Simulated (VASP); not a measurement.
# Al6W (R-3m) in VASP: a series of runs, part 2 of 2

VASP 6.6.1.

**3. Single point, PBE**

This run uses another cell than the first one, of 17.83 Å³/atom.

Contents of INCAR:

```
PREC = Accurate ; ENCUT = 500
EDIFF = 1E-6 ; ISMEAR = 0
SIGMA = 0.2 ; LREAL = F
LASPH = T ; NELM = 120
ALGO = Normal ; ISIF = 2
LWAVE = F ; LCHARG = F
GGA = PE ; NBANDS = 25
GGA_COMPAT = F
```

Contents of KPOINTS:

```
regular mesh
0
Gamma
  4 4 4
```

Contents of POSCAR:

```
Al6W
1.0
    2.6667291235      1.5396367773      5.0666442260
   -2.6667291235      1.5396367773      5.0666442260
    0.0000000000     -3.0792735546      5.0666442260
Al W
6 1
Direct
    0.1722954711      0.1722954711      0.1722954711
    0.8277045289      0.8277045289      0.8277045289
    0.5000000000      0.5000000000      0.0000000000
    0.0000000000      0.5000000000      0.5000000000
    0.5000000000      0.0000000000      0.5000000000
    0.5000000000      0.5000000000      0.5000000000
    0.0000000000      0.0000000000      0.0000000000
```

Potentials or basis: VASP PAW PBE potentials, release 64 (Al, W_sv).

Command:

```console
$ cat potpaw_PBE.64/Al/POTCAR potpaw_PBE.64/W_sv/POTCAR > POTCAR
$ mpirun -np 1 vasp_std > vasp.out
```

OUTCAR:

```text
PREC = Accurate
   ENCUT = 500
   EDIFF = 1E-6
   ISMEAR = 0
   LREAL = F
   LASPH = T
   NELM = 120
   ISIF = 2
   GGA = PE

 ion  position               nearest neighbor table
   1  0.172  0.172  0.172-   7 2.62   3 2.89   5 2.89   4 2.89   6 3.08   6 3.08   6 3.08   2 3.08
                             2 3.08   2 3.08
   2  0.828  0.828  0.828-   7 2.62   3 2.89   5 2.89   4 2.89   6 3.08   6 3.08   6 3.08   1 3.08
                             1 3.08   1 3.08
   3  0.500  0.500  0.000-   4 2.67   5 2.67   5 2.67   4 2.67   7 2.67   7 2.67   1 2.89   2 2.89
                             6 2.96   6 2.96
   4  0.000  0.500  0.500-   3 2.67   7 2.67   7 2.67   3 2.67   5 2.67   5 2.67   1 2.89   2 2.89
                             6 2.96   6 2.96
   5  0.500  0.000  0.500-   3 2.67   7 2.67   3 2.67   7 2.67   4 2.67   4 2.67   1 2.89   2 2.89
                             6 2.96   6 2.96
   6  0.500  0.500  0.500-   3 2.96   3 2.96   5 2.96   4 2.96   5 2.96   4 2.96   2 3.08   1 3.08
                             2 3.08   1 3.08   2 3.08   1 3.08
   7  0.000  0.000  0.000-   1 2.62   2 2.62   4 2.67   5 2.67   4 2.67   5 2.67   3 2.67   3 2.67

  LATTYP: Found a trigonal (rhomboedric) cell.
 ALAT       =     5.9289804635
 COS(alpha) =     0.5953982426

  Lattice vectors:

 A1 = (   2.6667291235,   1.5396367773,   5.0666442260)
 A2 = (  -2.6667291235,   1.5396367773,   5.0666442260)
 A3 = (   0.0000000000,  -3.0792735546,   5.0666442260)

Analysis of symmetry for initial positions (statically):
=====================================================================
 Subroutine PRICEL returns:
 Original cell was already a primitive cell.

 Routine SETGRP: Setting up the symmetry group for a
 trigonal (rhombohedral) supercell.

 Subroutine GETGRP returns: Found 12 space group operations
 (whereof 12 operations were pure point group operations)
 out of a pool of 12 trial point group operations.

The static configuration has the point symmetry D_3d.

Analysis of symmetry for dynamics (positions and initial velocities):
=====================================================================
 Subroutine PRICEL returns:
 Original cell was already a primitive cell.

 Routine SETGRP: Setting up the symmetry group for a
 trigonal (rhombohedral) supercell.

 Subroutine GETGRP returns: Found 12 space group operations
 (whereof 12 operations were pure point group operations)
 out of a pool of 12 trial point group operations.

The dynamic configuration has the point symmetry D_3d.

 Subroutine INISYM returns: Found 12 space group operations
 (whereof 12 operations are pure point group operations),
 and found     1 'primitive' translations

----------------------------------------------------------------------------------------

                                     Primitive cell

  volume of cell :     124.8156

  direct lattice vectors                    reciprocal lattice vectors
     2.666729124  1.539636777  5.066644226     0.187495609  0.108250640  0.065789765
    -2.666729124  1.539636777  5.066644226    -0.187495609  0.108250640  0.065789765
     0.000000000 -3.079273555  5.066644226     0.000000000 -0.216501280  0.065789765

  length of vectors
     5.928980464  5.928980464  5.928980464     0.226276595  0.226276595  0.226276595

[... 56 lines left out ...]
 -0.250000  0.250000  0.250000      6.000000
  0.500000  0.500000  0.250000      6.000000
 -0.250000  0.500000  0.250000      6.000000
  0.500000  0.500000  0.500000      1.000000
   k-points           NKPTS =     13   k-points in BZ     NKDIM =     13   number of bands    NBANDS=     25
   number of dos      NEDOS =    301   number of ions     NIONS =      7
   total plane-waves  NPLWV = 110592
   dimension x,y,z NGX =    48 NGY =   48 NGZ =   48
   dimension x,y,z NGXF=    96 NGYF=   96 NGZF=   96
   ions per type =               6   1
   NGX,Y,Z   is equivalent  to a cutoff of  13.46, 13.46, 13.46 a.u.
   NGXF,Y,Z  is equivalent  to a cutoff of  26.92, 26.92, 26.92 a.u.
 SYSTEM =  unknown system
   PREC   = accura    normal or accurate (medium, high low for compatibility)
   ISTART =      0    job   : 0-new  1-cont  2-samecut
   ICHARG =      2    charge: 1-file 2-atom 10-const
   ISPIN  =      1    spin polarized calculation?
   LNONCOLLINEAR =      F non collinear calculations
   LSORBIT =      F    spin-orbit coupling
   LASPH  =      T    aspherical Exc in radial PAW
   ENCUT  =  500.0 eV  36.75 Ry    6.06 a.u.  10.81 10.81 10.81*2*pi/ulx,y,z
   NELM   =    120;   NELMIN=  2; NELMDL= -5     # of ELM steps
   EDIFF  = 0.1E-05   stopping-criterion for ELM
   LREAL  =      F    real-space projection
   EDIFFG = 0.1E-04   stopping-criterion for IOM
   NSW    =      0    number of steps for IOM
   IBRION =     -1    ionic relax: 0-MD 1-quasi-New 2-CG
   NFREE  =      0    steps in history (QN), initial steepest desc. (CG)
   ISIF   =      2    stress and relaxation
   ISYM   =      2    0-nonsym 1-usesym 2-fastsym
   POTIM  = 0.5000    time-step for ionic-motion
   TEBEG  =    0.0;   TEEND  =   0.0 temperature during run
   PSTRESS=    0.0 pullay stress
   NELECT =      32.0000    total number of electrons
   NUPDOWN=      -1.0000    fix difference up-down
   EMIN   =  10.00;   EMAX   =-10.00  energy-range for DOS
   EFERMI =   0.00;   METHOD = LEGACY
   ISMEAR =     0;   SIGMA  =   0.20  broadening in eV -4-tet -1-fermi 0-gaus
   EFERMI_NEDOS =   21; number of points for ismear=-14 and -15
   IALGO  =     38    algorithm
   IMIX   =      4    mixing-type and parameters
     AMIX     =   0.40;   BMIX     =  1.00
     AMIX_MAG =   1.60;   BMIX_MAG =  1.00
  volume/ion in A,a.u.               =      17.83       120.33
  Fermi-wavevector in a.u.,A,eV,Ry     =   1.040004  1.965323 14.716188  1.081609
  Thomas-Fermi vector in A             =   2.174561
   LORBIT       =      0    0 simple, 1 ext, 2 COOP (PROOUT), +10 PAW based schemes
   GGA     = PE    functional components
   LHFCALC =     F    Hartree Fock is set to
   AEXX    =    0.0000 exact exchange contribution
   IVDW    =     0    specifies the selected vdW correction
   LEPSILON=     F    determine dielectric tensor
   LRPA    =     F    only Hartree local field effects (RPA)
 non-spin polarized calculation
 Gauss-broadening in eV      SIGMA  =   0.20
  energy-cutoff  :      500.00
  volume of cell :      124.82
 maximum number of plane-waves:      3217
 NGX is ok and might be reduce to    48

 number of electron      31.9999999 magnetization

 Free energy of the ion-electron system (eV)
  ---------------------------------------------------
  ext. energy  EPLUGINS =         0.00000000
  ---------------------------------------------------
  free energy    TOTEN  =       -33.38925620 eV

  energy without entropy =      -33.31921994  energy(sigma->0) =      -33.35423807

 E-fermi :   7.3814     XC(G=0): -10.3051

 val. band max:        7.3621880844   @ k =  -0.2500   0.5000   0.2500
 cond. band min:       7.4285181510   @ k =   0.5000   0.5000   0.5000
 fundamental gap:      0.0663300665
 Fermi energy:         7.3813966225

 k-point     1 :       0.0000    0.0000    0.0000
  band No.  band energies     occupation
      1     -66.2925      2.00000
      2     -30.5645      2.00000
      3     -30.5338      2.00000
      4     -30.5338      2.00000
      5      -2.9601      2.00000
      6       1.9022      2.00000
[... 353 lines left out ...]
     24      11.2496      0.00000
     25      11.2496      0.00000

------------------------ aborting loop because EDIFF is reached ----------------------------------------

  FORCE on cell =-STRESS in cart. coord.  units (eV):
  Direction    XX          YY          ZZ          XY          YZ          ZX
  --------------------------------------------------------------------------------------
  -------------------------------------------------------------------------------------
  Total       -0.2761121     -0.2761121      0.0661352      0.0000000      0.0000000      0.0000000
  in kB       -3.5442726     -3.5442726      0.8489348      0.0000000      0.0000000      0.0000000
  external PRESSURE =      -2.0798702 kB  Pullay stress =       0.0000000 kB

 VOLUME and BASIS-vectors are now :
 -----------------------------------------------------------------------------
  energy-cutoff  :      500.00
  volume of cell :      124.82
      direct lattice vectors                 reciprocal lattice vectors
     2.666729124  1.539636777  5.066644226     0.187495609  0.108250640  0.065789765
    -2.666729124  1.539636777  5.066644226    -0.187495609  0.108250640  0.065789765
     0.000000000 -3.079273555  5.066644226     0.000000000 -0.216501280  0.065789765

 POSITION                                       TOTAL-FORCE (eV/Angst)
 -----------------------------------------------------------------------------------
      0.00000      0.00000      2.61888         0.000000      0.000000     -0.001641
      0.00000      0.00000     12.58105         0.000000     -0.000000      0.001641
      0.00000      1.53964      5.06664         0.000000      0.000000      0.000000
     -1.33336     -0.76982      5.06664         0.000000      0.000000      0.000000
      1.33336     -0.76982      5.06664        -0.000000      0.000000      0.000000
      0.00000      0.00000      7.59997         0.000000      0.000000      0.000000
      0.00000      0.00000      0.00000         0.000000      0.000000      0.000000
 -----------------------------------------------------------------------------------
    total drift:                               -0.000000     -0.000000     -0.000000

  FREE ENERGIE OF THE ION-ELECTRON SYSTEM (eV)
  ---------------------------------------------------
  free  energy   TOTEN  =       -33.3892561984 eV

  energy  without entropy=      -33.3192199429  energy(sigma->0) =      -33.35423807
```

Run time: 50 s. Hardware: 1 thread of Intel Xeon 8481C, shared host; peak memory 0.32 GiB.

What came out:

* Free energy: -33.3893 eV
* Pressure: -0.2 GPa
* Band gap on the k mesh: zero (bands 16 and 17 overlap by 1.21 eV)

Stress tensor (GPa, compression positive):
```
-0.35  0.00  0.00
 0.00 -0.35  0.00
 0.00  0.00  0.08
```

Caveat: spin-orbit coupling is left out, which moves the levels of the heavy elements.

**4. Relaxation of cell and atoms, PBE**

This run uses another cell than the first one, of 19.47 Å³/atom.

Contents of INCAR:

```
SYSTEM = Al6W
PREC = Accurate
ENCUT = 500
EDIFF = 1E-7
ISMEAR = 0
SIGMA = 0.2
LREAL = .False.
LASPH = .True.
NELM = 120
ALGO = Normal
ISIF = 3
LWAVE = .False.
LCHARG = .False.
GGA = PE
IBRION = 2
NSW = 36
EDIFFG = -0.08
GGA_COMPAT = .False.
NELMIN = 4
```

Contents of KPOINTS:

```
Automatic mesh
0
Gamma
  3 3 3
  0 0 0
```

Contents of POSCAR:

```
Al6W
1.0
    3.4303012700      1.9804853600      3.3435231100
   -3.4303012700      1.9804853600      3.3435231100
    0.0000000000     -3.9609707200      3.3435231100
Al W
6 1
Direct
    0.1703536700      0.8296463300      0.5000000000
    0.5000000000      0.1703536700      0.8296463300
    0.8296463300      0.5000000000      0.1703536700
    0.8296463300      0.1703536700      0.5000000000
    0.5000000000      0.8296463300      0.1703536700
    0.1703536700      0.5000000000      0.8296463300
    0.0000000000      0.0000000000      0.0000000000
```

Command:

```console
$ cat potpaw_PBE.64/Al/POTCAR potpaw_PBE.64/W_sv/POTCAR > POTCAR
$ mpirun -np 1 vasp_std > vasp.out
```

Run time: 3.1 min. Hardware: 1 thread of Intel Xeon 8481C, shared host; peak memory 0.25 GiB.

The run converged. Its results:

```
Free energy                           : -33.1761 eV
Relaxed volume                        : 19.47 Å³/atom
Relaxed cell                          : a = 5.155 Å, b = 5.155 Å, c = 5.155 Å, α = 93.18°, β = 93.18°, γ = 93.18°
Space group after relaxing (to 0.1 Å) : R-3m (No. 166)
Energy gained by relaxing             : 528.3 meV/atom
Ionic steps                           : 9
Pressure after relaxing               : 0.0 GPa
Largest force after relaxing          : 0.008 eV/Å
```

Forces in eV/Å, atoms in the order of the input:
```
Al   0.008  0.000  0.000
Al  -0.004  0.007  0.000
Al  -0.004 -0.007  0.000
Al  -0.008  0.000  0.000
Al   0.004 -0.007  0.000
Al   0.004  0.007  0.000
W    0.000  0.000  0.000
```

The path:
```tsv
step	energy change (eV)	largest force (eV/Å)	pressure (GPa)	volume (Å³)
1	0.0000	1.0944	13.14	136.29
2	-2.4315	0.2834	-11.22	166.53
3	-2.9225	0.2601	-7.16	156.58
4	-3.6603	0.0405	-2.57	140.78
5	-3.6745	0.0809	-1.63	138.80
6	-3.6746	0.0881	-1.45	138.45
7	-3.6934	0.1072	0.71	135.50
8	-3.6962	0.1036	0.12	136.25
9	-3.6978	0.0084	0.02	136.31
```

Final structure:
```
CELL_PARAMETERS angstrom
3.74484 2.16209 2.80594
-3.74484 2.16209 2.80594
0.00000 -4.32417 2.80594
ATOMIC_POSITIONS crystal
Al 0.16312 0.83688 0.50000
Al 0.50000 0.16312 0.83688
Al 0.83688 0.50000 0.16312
Al 0.83688 0.16312 0.50000
Al 0.50000 0.83688 0.16312
Al 0.16312 0.50000 0.83688
W 0.00000 0.00000 0.00000
```

Levels at points of the mesh, in eV from the Fermi level:
| k point | band 14 | band 15 | band 16 | band 17 | band 18 | band 19 |
| --- | --- | --- | --- | --- | --- | --- |
| (0.00, 0.00, 0.00) | -0.50 | -0.50 | -0.27 | 0.41 | 1.22 | 1.22 |

Caveat: the k points lie up to 0.41 Å⁻¹ apart in the final cell; spin-orbit coupling is left out, which moves the levels of the heavy elements.

**5. Overview**

```csv
task,cell,k mesh,gap on the mesh (eV),pressure (GPa),largest force (eV/Å)
single point,"a = 5.760 Å, angles 54.3°, 7 atoms, atomic positions A",4 × 4 × 4,none,0.4,0.01
single point,"a = 5.929 Å, angles 53.5°, 7 atoms, atomic positions B",4 × 4 × 4,none,-0.2,-
relaxation of cell and atoms,"relaxed from a = 5.183 Å, angles 82.9°, 7 atoms, atomic positions C",3 × 3 × 3,-,0.0,0.01
```

Alike in all rows: level PBE; potentials or basis VASP PAW PBE potentials, release 64 (Al, W_sv); no spin polarisation; cutoff (eV) 500; smearing gaussian 0.2 eV.

Caveats: some runs use coarse meshes; spin-orbit coupling is left out, which moves the levels of the heavy elements.

Absolute energies hang on the potentials; compare differences alone.

The gap in the log of VASP goes by the Fermi energy; the results here count the filled bands.